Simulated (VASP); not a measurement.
# Ga3O4 (P6/mmm) in VASP: further runs

Ga3O4 is run at these levels: PBE; tasks: single point.

All numbers are computed with VASP 6.6.1; they aren't measurements. Logs are shortened: lines on timing, memory, paths and dates and some standing lists are left out, and cuts for length are marked.

## Step 1: The cell of the first run

Symmetry: P6/mmm, No. 191, hexagonal system. Conventional cell: a = 5.391 Å, b = 5.391 Å, c = 3.461 Å, α = 90.00°, β = 90.00°, γ = 120.00°. Within 3.1 Å of Ga (site symmetry mmm) lie 8 O at 2.33 to 2.91 Å and 4 Ga at 2.70 Å. O (site symmetry 6mm) has 1 O at 1.29 Å within 1.7 Å. Within 3.2 Å of O (site symmetry -6m2) lie 6 Ga at 2.33 Å and 9 O at 3.11 to 3.18 Å.

The cell was generated, and may not be a known phase.

## Step 2: Single point, PBE

File INCAR:

```
ALGO = Normal
EDIFF = 1E-6
ENCUT = 600
GGA = PE
GGA_COMPAT = F
ISIF = 2
ISMEAR = 0
LASPH = T
LCHARG = F
LREAL = F
LWAVE = F
NBANDS = 40
NELM = 120
PREC = Accurate
SIGMA = 0.2
```

File KPOINTS:

```
k-points
0
Gamma
  4 4 3
```

File POSCAR:

```
Ga3O4
1.0
    5.3905615848      0.0000000000      0.0000000000
   -2.6952807924      4.6683632731      0.0000000000
    0.0000000000      0.0000000000      3.4605673720
Ga O
3 4
Direct
    0.5000000000      0.0000000000      0.0000000000
    0.0000000000      0.5000000000      0.0000000000
    0.5000000000      0.5000000000      0.0000000000
    0.0000000000      0.0000000000      0.3137692573
    0.0000000000      0.0000000000      0.6862307427
    0.3333333333      0.6666666667      0.5000000000
    0.6666666667      0.3333333333      0.5000000000
```

Potentials or basis: VASP PAW PBE potentials, release 64 (Ga_d, O).

Launch:

```
> cat potpaw_PBE.64/Ga_d/POTCAR potpaw_PBE.64/O/POTCAR > POTCAR
> mpirun -np 1 vasp_std > vasp.out
```

OUTCAR:

```text
EDIFF = 1E-6
   ENCUT = 600
   GGA = PE
   ISIF = 2
   ISMEAR = 0
   LASPH = T
   LREAL = F
   NELM = 120
   PREC = Accurate

 ion  position               nearest neighbor table
   1  0.500  0.000  0.000-   6 2.33   7 2.33   6 2.33   7 2.33   2 2.70   3 2.70   3 2.70   2 2.70

   2  0.000  0.500  0.000-   6 2.33   7 2.33   6 2.33   7 2.33   1 2.70   1 2.70   3 2.70   3 2.70

   3  0.500  0.500  0.000-   6 2.33   7 2.33   6 2.33   7 2.33   1 2.70   1 2.70   2 2.70   2 2.70

   4  0.000  0.000  0.314-   5 1.29
   5  0.000  0.000  0.686-   4 1.29
   6  0.333  0.667  0.500-   1 2.33   1 2.33   2 2.33   2 2.33   3 2.33   3 2.33
   7  0.667  0.333  0.500-   1 2.33   1 2.33   2 2.33   2 2.33   3 2.33   3 2.33

  LATTYP: Found a hexagonal cell.
 ALAT       =     5.3905615848
 C/A-ratio  =     0.6419678762

  Lattice vectors:

 A1 = (   5.3905615848,   0.0000000000,   0.0000000000)
 A2 = (  -2.6952807924,   4.6683632731,   0.0000000000)
 A3 = (   0.0000000000,   0.0000000000,   3.4605673720)

Analysis of symmetry for initial positions (statically):
=====================================================================
 Subroutine PRICEL returns:
 Original cell was already a primitive cell.

 Routine SETGRP: Setting up the symmetry group for a
 hexagonal supercell.

 Subroutine GETGRP returns: Found 24 space group operations
 (whereof 24 operations were pure point group operations)
 out of a pool of 24 trial point group operations.

The static configuration has the point symmetry D_6h.

Analysis of symmetry for dynamics (positions and initial velocities):
=====================================================================
 Subroutine PRICEL returns:
 Original cell was already a primitive cell.

 Routine SETGRP: Setting up the symmetry group for a
 hexagonal supercell.

 Subroutine GETGRP returns: Found 24 space group operations
 (whereof 24 operations were pure point group operations)
 out of a pool of 24 trial point group operations.

The dynamic configuration has the point symmetry D_6h.

 Subroutine INISYM returns: Found 24 space group operations
 (whereof 24 operations are pure point group operations),
 and found     1 'primitive' translations

----------------------------------------------------------------------------------------

                                     Primitive cell

  volume of cell :      87.0855

  direct lattice vectors                    reciprocal lattice vectors
     5.390561585  0.000000000  0.000000000     0.185509429  0.107103919  0.000000000
    -2.695280792  4.668363273  0.000000000     0.000000000  0.214207837  0.000000000
     0.000000000  0.000000000  3.460567372     0.000000000  0.000000000  0.288969956

  length of vectors
     5.390561585  5.390561585  3.460567372     0.214207837  0.214207837  0.288969956

  position of ions in fractional coordinates (direct lattice)
     0.500000000  0.000000000  0.000000000
     0.000000000  0.500000000  0.000000000
     0.500000000  0.500000000  0.000000000
     0.000000000  0.000000000  0.313769257
     0.000000000  0.000000000  0.686230743
     0.333333333  0.666666667  0.500000000
     0.666666667  0.333333333  0.500000000

  ion indices of the primitive-cell ions
   primitive index   ion index
                 1           1
                 2           2
                 3           3
                 4           4
                 5           5
                 6           6
                 7           7

----------------------------------------------------------------------------------------

 KPOINTS: k-points

Automatic generation of k-mesh.
 Grid dimensions read from file:
 generate k-points for:    4    4    3

 Generating k-lattice:

  Cartesian coordinates                     Fractional coordinates (reciprocal lattice)
     0.046377357  0.026775980  0.000000000     0.250000000  0.000000000  0.000000000
     0.000000000  0.053551959  0.000000000     0.000000000  0.250000000  0.000000000
     0.000000000  0.000000000  0.096323319     0.000000000  0.000000000  0.333333333

  Length of vectors
     0.053551959  0.053551959  0.096323319

  Shift w.r.t. Gamma in fractional coordinates (k-lattice)
     0.000000000  0.000000000  0.000000000

 Subroutine IBZKPT returns following result:
 ===========================================

 Found      8 irreducible k-points:

 Following reciprocal coordinates:
            Coordinates               Weight
  0.000000  0.000000  0.000000      1.000000
  0.250000 -0.000000  0.000000      6.000000
  0.500000 -0.000000  0.000000      3.000000
  0.250000  0.250000  0.000000      6.000000
  0.000000  0.000000  0.333333      2.000000
  0.250000 -0.000000  0.333333     12.000000
  0.500000 -0.000000  0.333333      6.000000
  0.250000  0.250000  0.333333     12.000000
   k-points           NKPTS =      8   k-points in BZ     NKDIM =      8   number of bands    NBANDS=     40
   number of dos      NEDOS =    301   number of ions     NIONS =      7
   total plane-waves  NPLWV =  64512
   dimension x,y,z NGX =    48 NGY =   48 NGZ =   28
   dimension x,y,z NGXF=    96 NGYF=   96 NGZF=   56
   ions per type =               3   4
   NGX,Y,Z   is equivalent  to a cutoff of  14.80, 14.80, 13.45 a.u.
   NGXF,Y,Z  is equivalent  to a cutoff of  29.61, 29.61, 26.90 a.u.
 SYSTEM =  unknown system
   PREC   = accura    normal or accurate (medium, high low for compatibility)
   ISTART =      0    job   : 0-new  1-cont  2-samecut
   ICHARG =      2    charge: 1-file 2-atom 10-const
   ISPIN  =      1    spin polarized calculation?
   LNONCOLLINEAR =      F non collinear calculations
   LSORBIT =      F    spin-orbit coupling
   LASPH  =      T    aspherical Exc in radial PAW
   ENCUT  =  600.0 eV  44.10 Ry    6.64 a.u.  10.77 10.77  6.91*2*pi/ulx,y,z
   NELM   =    120;   NELMIN=  2; NELMDL= -5     # of ELM steps
   EDIFF  = 0.1E-05   stopping-criterion for ELM
   LREAL  =      F    real-space projection
   EDIFFG = 0.1E-04   stopping-criterion for IOM
   NSW    =      0    number of steps for IOM
   IBRION =     -1    ionic relax: 0-MD 1-quasi-New 2-CG
   NFREE  =      0    steps in history (QN), initial steepest desc. (CG)
   ISIF   =      2    stress and relaxation
   ISYM   =      2    0-nonsym 1-usesym 2-fastsym
   POTIM  = 0.5000    time-step for ionic-motion
   TEBEG  =    0.0;   TEEND  =   0.0 temperature during run
   PSTRESS=    0.0 pullay stress
   NELECT =      63.0000    total number of electrons
   NUPDOWN=      -1.0000    fix difference up-down
   EMIN   =  10.00;   EMAX   =-10.00  energy-range for DOS
   EFERMI =   0.00;   METHOD = LEGACY
   ISMEAR =     0;   SIGMA  =   0.20  broadening in eV -4-tet -1-fermi 0-gaus
   EFERMI_NEDOS =   21; number of points for ismear=-14 and -15
   IALGO  =     38    algorithm
   IMIX   =      4    mixing-type and parameters
     AMIX     =   0.40;   BMIX     =  1.00
     AMIX_MAG =   1.60;   BMIX_MAG =  1.00
  volume/ion in A,a.u.               =      12.44        83.95
  Fermi-wavevector in a.u.,A,eV,Ry     =   1.469624  2.777187 29.385808  2.159796
  Thomas-Fermi vector in A             =   2.584979
   LORBIT       =      0    0 simple, 1 ext, 2 COOP (PROOUT), +10 PAW based schemes
   GGA     = PE    functional components
   LHFCALC =     F    Hartree Fock is set to
   AEXX    =    0.0000 exact exchange contribution
   IVDW    =     0    specifies the selected vdW correction
   LEPSILON=     F    determine dielectric tensor
   LRPA    =     F    only Hartree local field effects (RPA)
 non-spin polarized calculation
 Gauss-broadening in eV      SIGMA  =   0.20
  energy-cutoff  :      600.00
  volume of cell :       87.09
 maximum number of plane-waves:      2929
 NGX is ok and might be reduce to    48

 number of electron      62.9999990 magnetization

 Free energy of the ion-electron system (eV)
  ---------------------------------------------------
  ext. energy  EPLUGINS =         0.00000000
  ---------------------------------------------------
  free energy    TOTEN  =       -30.90013989 eV

  energy without entropy =      -30.79935889  energy(sigma->0) =      -30.84974939

 E-fermi :   4.7238     XC(G=0): -11.1136

 val. band max:        4.6572025422   @ k =   0.2500  -0.0000   0.3333
 cond. band min:       4.8373539959   @ k =   0.2500  -0.0000   0.3333
 fundamental gap:      0.1801514538
 Fermi energy:         4.7237846979

 k-point     1 :       0.0000    0.0000    0.0000
  band No.  band energies     occupation
      1     -20.2360      2.00000
      2     -14.2277      2.00000
      3     -13.4851      2.00000
      4     -10.5090      2.00000
      5     -10.4632      2.00000
      6     -10.4632      2.00000
[... 32 lines left out ...]
     39      12.3800      0.00000
     40      12.9503      0.00000

 k-point     2 :       0.2500   -0.0000    0.0000
  band No.  band energies     occupation
      1     -20.2334      2.00000
      2     -14.1466      2.00000
      3     -13.5905      2.00000
      4     -10.4741      2.00000
      5     -10.4297      2.00000
      6     -10.3939      2.00000
[... 32 lines left out ...]
     39      12.2890      0.00000
     40      12.6917      0.00000

 k-point     3 :       0.5000   -0.0000    0.0000
  band No.  band energies     occupation
      1     -20.2308      2.00000
      2     -14.0092      2.00000
      3     -13.7525      2.00000
      4     -10.4645      2.00000
      5     -10.3169      2.00000
      6     -10.3085      2.00000
[... 32 lines left out ...]
     39      12.2386      0.00000
     40      12.3045      0.00000

 k-point     4 :       0.2500    0.2500    0.0000
  band No.  band energies     occupation
      1     -20.2308      2.00000
      2     -14.0065      2.00000
      3     -13.7555      2.00000
      4     -10.4209      2.00000
      5     -10.3890      2.00000
      6     -10.3018      2.00000
[... 32 lines left out ...]
     39      12.2779      0.00000
     40      12.6426      0.00000

 k-point     5 :       0.0000    0.0000    0.3333
  band No.  band energies     occupation
      1     -20.0647      2.00000
      2     -13.8563      2.00000
      3     -13.5918      2.00000
      4     -10.6922      2.00000
      5     -10.5291      2.00000
      6     -10.4576      2.00000
[... 32 lines left out ...]
     39      12.1489      0.00000
     40      12.1489      0.00000

 k-point     6 :       0.2500   -0.0000    0.3333
  band No.  band energies     occupation
      1     -20.0633      2.00000
      2     -13.8245      2.00000
      3     -13.6237      2.00000
      4     -10.6332      2.00000
      5     -10.4845      2.00000
      6     -10.4296      2.00000
[... 32 lines left out ...]
     39      12.0832      0.00000
     40      12.1906      0.00000

 k-point     7 :       0.5000   -0.0000    0.3333
  band No.  band energies     occupation
      1     -20.0619      2.00000
      2     -13.7723      2.00000
      3     -13.6760      2.00000
      4     -10.5465      2.00000
      5     -10.4747      2.00000
      6     -10.3519      2.00000
[... 32 lines left out ...]
     39      11.1851      0.00000
     40      11.2291      0.00000

 k-point     8 :       0.2500    0.2500    0.3333
  band No.  band energies     occupation
      1     -20.0620      2.00000
      2     -13.7703      2.00000
      3     -13.6780      2.00000
      4     -10.5500      2.00000
      5     -10.4151      2.00000
      6     -10.4085      2.00000
[... 32 lines left out ...]
     39      11.1742      0.00000
     40      12.1650      0.00000

------------------------ aborting loop because EDIFF is reached ----------------------------------------

  FORCE on cell =-STRESS in cart. coord.  units (eV):
  Direction    XX          YY          ZZ          XY          YZ          ZX
  --------------------------------------------------------------------------------------
  -------------------------------------------------------------------------------------
  Total        0.1286062      0.1286062      0.8106861      0.0000000      0.0000000      0.0000000
  in kB        2.3660649      2.3660649     14.9147971      0.0000000      0.0000000      0.0000000
  external PRESSURE =       6.5489757 kB  Pullay stress =       0.0000000 kB

 VOLUME and BASIS-vectors are now :
 -----------------------------------------------------------------------------
  energy-cutoff  :      600.00
  volume of cell :       87.09
      direct lattice vectors                 reciprocal lattice vectors
     5.390561585  0.000000000  0.000000000     0.185509429  0.107103919  0.000000000
    -2.695280792  4.668363273  0.000000000     0.000000000  0.214207837  0.000000000
     0.000000000  0.000000000  3.460567372     0.000000000  0.000000000  0.288969956

 POSITION                                       TOTAL-FORCE (eV/Angst)
 -----------------------------------------------------------------------------------
      2.69528      0.00000      0.00000        -0.000000     -0.000000      0.000000
     -1.34764      2.33418      0.00000        -0.000000     -0.000000      0.000000
      1.34764      2.33418      0.00000        -0.000000     -0.000000      0.000000
      0.00000      0.00000      1.08582         0.000000      0.000000     -0.586638
      0.00000      0.00000      2.37475         0.000000     -0.000000      0.586638
     -0.00000      3.11224      1.73028         0.000000      0.000000      0.000000
      2.69528      1.55612      1.73028        -0.000000      0.000000      0.000000
 -----------------------------------------------------------------------------------
    total drift:                               -0.000000      0.000000      0.000000

  FREE ENERGIE OF THE ION-ELECTRON SYSTEM (eV)
  ---------------------------------------------------
  free  energy   TOTEN  =       -30.9001398871 eV

  energy  without entropy=      -30.7993588909  energy(sigma->0) =      -30.84974939
```

Wall time 97 s (1 thread of Intel Xeon 8481C, shared host); peak memory 0.24 GiB.

Results:

```yaml
Free_energy: -30.9001 eV
Pressure: 0.7 GPa
Largest_force: 0.587 eV/Å
Band_gap_on_the_k_mesh: zero (an odd number of electrons rules out a gap without spin polarisation)
```

Forces in eV/Å, atoms in the order of the input:
```
Ga   0.000  0.000  0.000
Ga   0.000  0.000  0.000
Ga   0.000  0.000  0.000
O    0.000  0.000 -0.587
O    0.000  0.000  0.587
O    0.000  0.000  0.000
O    0.000  0.000  0.000
```

Caveat: the k points lie up to 0.61 Å⁻¹ apart, too coarse for converged energies and pressures of a metal; an odd number of electrons without spin polarisation forces a metal; a magnetic or distorted state may lie lower.

## Step 3: Single point, PBE

This run uses another cell than the first one, of 17.09 Å³/atom.

File INCAR:

```
SYSTEM = Ga3O4
PREC     = Accurate       ! precision mode
ENCUT    = 600            ! plane-wave cutoff, eV
EDIFF    = 1E-6           ! SCF threshold, eV
ISMEAR   = 0              ! smearing method
SIGMA    = 0.2            ! smearing width, eV
LREAL    = .False.        ! projectors in reciprocal space
LASPH    = .True.         ! aspherical terms in the spheres
NELM     = 120            ! most SCF steps
ALGO     = Normal         ! electronic algorithm
ISIF     = 2              ! what is computed and relaxed
LWAVE    = .False.        ! write WAVECAR
LCHARG   = .False.        ! write CHGCAR
GGA      = PE             ! functional
NBANDS   = 40             ! bands
GGA_COMPAT= .False.
```

File KPOINTS:

```
Automatic mesh
0
Gamma
  4 4 4
  0 0 0
```

File POSCAR:

```
Ga3O4
1.0
    6.1781072508      0.0000000000      0.0000000000
   -3.0890536254      5.3503978265      0.0000000000
    0.0000000000      0.0000000000      3.6186356983
Ga O
3 4
Direct
    0.3333333333      0.6666666667      0.5000000000
    0.6666666667      0.3333333333      0.5000000000
    0.0000000000      0.0000000000      0.5000000000
    0.5000000000      0.0000000000      0.5000000000
    0.0000000000      0.5000000000      0.5000000000
    0.5000000000      0.5000000000      0.5000000000
    0.0000000000      0.0000000000      0.0000000000
```

Potentials or basis: VASP PAW PBE potentials, release 64 (Ga_d, O).

Launch:

```
> cat potpaw_PBE.64/Ga_d/POTCAR potpaw_PBE.64/O/POTCAR > POTCAR
> mpirun -np 1 vasp_std > vasp.out
```

Wall time 1.9 min (1 thread of Intel Xeon 8481C, shared host); peak memory 0.27 GiB.

Results (log left out):

| Property | Result |
| --- | --- |
| Free energy | -36.2739 eV |
| Pressure | -0.1 GPa |
| Band gap on the k mesh | zero (an odd number of electrons rules out a gap without spin polarisation) |

Stress tensor (GPa, compression positive):
```
-0.03  0.00  0.00
 0.00 -0.03  0.00
 0.00  0.00 -0.15
```

Levels at points of the mesh, in eV from the Fermi level:
```
           k point  band 27  band 28  band 29  band 30  band 31  band 32  band 33  band 34  band 35  band 36
(0.00, 0.00, 0.00)    -3.05    -3.02    -3.02    -2.88    -2.88    -2.42    -0.84     3.83     4.93     4.93
(0.50, 0.00, 0.00)    -3.79    -3.42    -3.21    -3.08    -3.02    -0.98     0.40     2.05     4.26     4.36
(0.00, 0.00, 0.50)    -3.51    -3.51    -3.08    -3.08    -3.00     0.57     0.61     2.95     3.13     3.73
(0.50, 0.00, 0.50)    -3.80    -3.74    -3.14    -2.96    -2.92     1.66     1.68     2.54     3.07     3.26
```

Caveat: the k points lie up to 0.43 Å⁻¹ apart, too coarse for converged energies and pressures of a metal; an odd number of electrons without spin polarisation forces a metal; a magnetic or distorted state may lie lower.

The gap in the log of VASP goes by the Fermi energy; the results here count the filled bands.